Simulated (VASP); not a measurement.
# Be (Fm-3m) in VASP: a series of runs

Be is run at these levels: PBE; tasks: relaxation of cell and atoms.

Program: VASP 6.6.1. These are calculated values, not measurements. Logs are shortened: lines on timing, memory, paths and dates and some standing lists are left out, and cuts for length are marked.

### 1 The cell of the first run

It takes space group Fm-3m (No. 225, cubic). The conventional cell has a = 3.075 Å, b = 3.075 Å, c = 3.075 Å, α = 90.00°, β = 90.00°, γ = 90.00°. Be (site symmetry m-3m) has 12 Be at 2.17 Å within 2.9 Å.

This isn't the form of Be at room conditions, which is hcp.

### 2 Relaxation of cell and atoms, PBE, target pressure 11 GPa, at which the enthalpy is minimised

Contents of INCAR:

```
SYSTEM = Be
PREC = Accurate
ENCUT = 600
EDIFF = 1E-6
ISMEAR = -1
SIGMA = 0.08
LREAL = .FALSE.
LASPH = .TRUE.
NELM = 60
ALGO = Normal
ISIF = 3
LWAVE = .FALSE.
LCHARG = .FALSE.
GGA = PE
IBRION = 2
NSW = 60
EDIFFG = -0.005
PSTRESS = 110.0
```

Contents of KPOINTS:

```
regular mesh
0
G
  21 21 21
  0 0 0
```

Contents of POSCAR:

```
Be
1.0
    0.0000000000      1.5373903778      1.5373903778
    1.5373903778      0.0000000000      1.5373903778
    1.5373903778      1.5373903778      0.0000000000
Be
1
Direct
    0.0000000000      0.0000000000      0.0000000000
```

Potentials or basis: VASP PAW PBE potentials, release 64 (Be).

Run with:

```bash
cat potpaw_PBE.64/Be/POTCAR > POTCAR
mpirun -np 1 vasp_std > vasp.out
```

OUTCAR:

```text
SYSTEM = Be
   PREC = Accurate
   ENCUT = 600
   EDIFF = 1E-6
   ISMEAR = -1
   LREAL = .FALSE.
   LASPH = .TRUE.
   NELM = 60
   ISIF = 3
   GGA = PE
   IBRION = 2
   NSW = 60
   EDIFFG = -0.005
   PSTRESS = 110.0

 ion  position               nearest neighbor table
   1  0.000  0.000  0.000-

  LATTYP: Found a face centered cubic cell.
 ALAT       =     3.0747807556

  Lattice vectors:

 A1 = (   0.0000000000,   1.5373903778,   1.5373903778)
 A2 = (   1.5373903778,   0.0000000000,   1.5373903778)
 A3 = (   1.5373903778,   1.5373903778,   0.0000000000)

Analysis of symmetry for initial positions (statically):
=====================================================================
 Subroutine PRICEL returns:
 Original cell was already a primitive cell.

 Routine SETGRP: Setting up the symmetry group for a
 face centered cubic supercell.

 Subroutine GETGRP returns: Found 48 space group operations
 (whereof 48 operations were pure point group operations)
 out of a pool of 48 trial point group operations.

The static configuration has the point symmetry O_h .

Analysis of symmetry for dynamics (positions and initial velocities):
=====================================================================
 Subroutine PRICEL returns:
 Original cell was already a primitive cell.

 Routine SETGRP: Setting up the symmetry group for a
 face centered cubic supercell.

 Subroutine GETGRP returns: Found 48 space group operations
 (whereof 48 operations were pure point group operations)
 out of a pool of 48 trial point group operations.

The dynamic configuration has the point symmetry O_h .

 Subroutine INISYM returns: Found 48 space group operations
 (whereof 48 operations are pure point group operations),
 and found     1 'primitive' translations

----------------------------------------------------------------------------------------

                                     Primitive cell

  volume of cell :       7.2675

  direct lattice vectors                    reciprocal lattice vectors
[... 141 lines left out ...]
  -------------------------------------------------------------------------------------
  Total        0.5092956      0.5092956      0.5092956      0.0000000      0.0000000     -0.0000000
  in kB      112.2788790    112.2788790    112.2788790      0.0000000      0.0000000     -0.0000000
  external PRESSURE =       2.2788790 kB  Pullay stress =     110.0000000 kB

 VOLUME and BASIS-vectors are now :
 -----------------------------------------------------------------------------
  energy-cutoff  :      600.00
  volume of cell :        7.27
      direct lattice vectors                 reciprocal lattice vectors
     0.000000000  1.537390378  1.537390378    -0.325226440  0.325226440  0.325226440
     1.537390378  0.000000000  1.537390378     0.325226440 -0.325226440  0.325226440
     1.537390378  1.537390378  0.000000000     0.325226440  0.325226440 -0.325226440

 POSITION                                       TOTAL-FORCE (eV/Angst)
 -----------------------------------------------------------------------------------
      0.00000      0.00000      0.00000        -0.000000     -0.000000     -0.000000
 -----------------------------------------------------------------------------------
    total drift:                               -0.000000      0.000000     -0.000000

  FREE ENERGIE OF THE ION-ELECTRON SYSTEM (eV)
  ---------------------------------------------------
  free  energy   TOTEN  =        -3.6664792536 eV

  energy  without entropy=       -3.6650529508  energy(sigma->0) =       -3.66576610

  enthalpy is  TOTEN    =        -3.1675205827 eV   P V=        0.4989586709

--------------------------------------- Ionic step        2  -------------------------------------------

 number of electron       2.0000000 magnetization

 Free energy of the ion-electron system (eV)
  ---------------------------------------------------
  ext. energy  EPLUGINS =         0.00000000
  ---------------------------------------------------
  free energy    TOTEN  =        -3.66723252 eV

  energy without entropy =       -3.66579431  energy(sigma->0) =       -3.66651341

 E-fermi :   8.2801     XC(G=0): -10.8854

 val. band max:        8.2641589207   @ k =  -0.2857   0.4762   0.1905
 cond. band min:       8.3173913718   @ k =  -0.3810   0.3333   0.0000
 fundamental gap:      0.0532324511
 Fermi energy:         8.2800928567

 k-point     1 :       0.0000    0.0000    0.0000
  band No.  band energies     occupation
      1      -4.0905      2.00000
      2      28.9526      0.00000
      3      28.9526      0.00000
      4      28.9526      0.00000
      5      38.8414      0.00000
[... 177 lines left out ...]
 k-point    24 :      -0.3810    0.0476    0.0000
  band No.  band energies     occupation
      1       1.1371      2.00000
      2      10.9476      0.00000
      3      25.0929      0.00000
      4      26.2506      0.00000
      5      35.1491      0.00000

 [... further k-points ...]

------------------------ aborting loop because EDIFF is reached ----------------------------------------

  FORCE on cell =-STRESS in cart. coord.  units (eV):
  Direction    XX          YY          ZZ          XY          YZ          ZX
  --------------------------------------------------------------------------------------
  -------------------------------------------------------------------------------------
  Total        0.4990998      0.4990998      0.4990998      0.0000000      0.0000000      0.0000000
  in kB      109.8666669    109.8666669    109.8666669      0.0000000      0.0000000      0.0000000
  external PRESSURE =      -0.1333331 kB  Pullay stress =     110.0000000 kB

 VOLUME and BASIS-vectors are now :
 -----------------------------------------------------------------------------
  energy-cutoff  :      600.00
  volume of cell :        7.28
      direct lattice vectors                 reciprocal lattice vectors
     0.000000000  1.538157048  1.538157048    -0.325064336  0.325064336  0.325064336
     1.538157048  0.000000000  1.538157048     0.325064336 -0.325064336  0.325064336
     1.538157048  1.538157048  0.000000000     0.325064336  0.325064336 -0.325064336

 POSITION                                       TOTAL-FORCE (eV/Angst)
 -----------------------------------------------------------------------------------
      3.07631      3.07631      3.07631         0.000000      0.000000      0.000000
 -----------------------------------------------------------------------------------
    total drift:                                0.000000      0.000000      0.000000

  FREE ENERGIE OF THE ION-ELECTRON SYSTEM (eV)
  ---------------------------------------------------
  free  energy   TOTEN  =        -3.6672325180 eV

  energy  without entropy=       -3.6657943107  energy(sigma->0) =       -3.66651341

  enthalpy is  TOTEN    =        -3.1675270085 eV   P V=        0.4997055094

 reached required accuracy - stopping structural energy minimisation
```

Run time: 15 s. Hardware: 1 thread of Oxide Virtual Turin-like, shared host; peak memory 0.08 GiB.

Results:

```yaml
Free_energy: -3.6672 eV
Relaxed_volume: 7.28 Å³/atom
Relaxed_cell: a = 2.175 Å, b = 2.175 Å, c = 2.175 Å, α = 60.00°, β = 60.00°, γ = 60.00°
Space_group_after_relaxing_to_0.1_Å: Fm-3m (No. 225)
Energy_change_on_relaxing_the_run_minimises_the_enthalpy: -0.8 meV/atom
Ionic_steps: 2
Pressure_after_relaxing: 11.0 GPa
Band_gap_on_the_k_mesh: zero (bands 1 and 2 overlap by 0.53 eV)
```

Step by step:
| step | energy change (eV) | largest force (eV/Å) | pressure (GPa) | volume (Å³) |
| --- | --- | --- | --- | --- |
| 1 | 0.0000 | 0.0000 | 11.23 | 7.27 |
| 2 | -0.0008 | 0.0000 | 10.99 | 7.28 |

Final structure:
```cif
data_structure
_symmetry_space_group_name_H-M 'P 1'
_symmetry_Int_Tables_number 1
_cell_length_a 2.1753
_cell_length_b 2.1753
_cell_length_c 2.1753
_cell_angle_alpha 60.000
_cell_angle_beta 60.000
_cell_angle_gamma 60.000
_cell_volume 7.28
loop_
_atom_site_label
_atom_site_type_symbol
_atom_site_fract_x
_atom_site_fract_y
_atom_site_fract_z
_atom_site_occupancy
Be1 Be 0.00000 0.00000 0.00000 1
```

Caveat: the cell is relaxed towards a set pressure, so the run minimises the enthalpy, not the energy.

### 3 Relaxation of cell and atoms, PBE, target pressure 11 GPa, at which the enthalpy is minimised

Contents of INCAR:

```
ALGO = Normal
EDIFF = 1E-7
EDIFFG = -0.005
ENCUT = 600
GGA = PE
IBRION = 2
ISIF = 3
ISMEAR = -1
LASPH = T
LCHARG = F
LREAL = F
LWAVE = F
NELM = 80
NSW = 32
PREC = Accurate
PSTRESS = 110.0
SIGMA = 0.08
```

Contents of KPOINTS:

```
k-points
0
Gamma
  21 21 21
```

POSCAR is that of step 2.

Potentials or basis: VASP PAW PBE potentials, release 64 (Be).

Run with:

```bash
cat potpaw_PBE.64/Be/POTCAR > POTCAR
mpirun -np 1 vasp_std > vasp.out
```

It took 20 s on 1 thread of Oxide Virtual Turin-like, shared host; peak memory 0.09 GiB.

It converged, with:

```
Free energy                                                : -3.6672 eV
Relaxed volume                                             : 7.28 Å³/atom
Relaxed cell                                               : a = 2.175 Å, b = 2.175 Å, c = 2.175 Å, α = 60.00°, β = 60.00°, γ = 60.00°
Space group after relaxing (to 0.1 Å)                      : Fm-3m (No. 225)
Energy change on relaxing (the run minimises the enthalpy) : -0.7 meV/atom
Ionic steps                                                : 2
Pressure after relaxing                                    : 11.0 GPa
Band gap on the k mesh                                     : zero (bands 1 and 2 overlap by 0.53 eV)
```

Step by step:
| step | energy change (eV) | largest force (eV/Å) | pressure (GPa) | volume (Å³) |
| --- | --- | --- | --- | --- |
| 1 | 0.0000 | 0.0000 | 11.22 | 7.27 |
| 2 | -0.0007 | 0.0000 | 10.99 | 7.28 |

Final structure:
```
CELL_PARAMETERS angstrom
0.00000 1.53814 1.53814
1.53814 0.00000 1.53814
1.53814 1.53814 0.00000
ATOMIC_POSITIONS crystal
Be 0.00000 0.00000 0.00000
```

Levels at points of the mesh, in eV from the Fermi level:
```tsv
k point	band 1	band 2	band 3	band 4
(0.00, 0.00, 0.00)	-12.37	20.67	20.67	20.67
```

Caveat: the cell is relaxed towards a set pressure, so the run minimises the enthalpy, not the energy.

The gap in the log of VASP goes by the Fermi energy; the results here count the filled bands.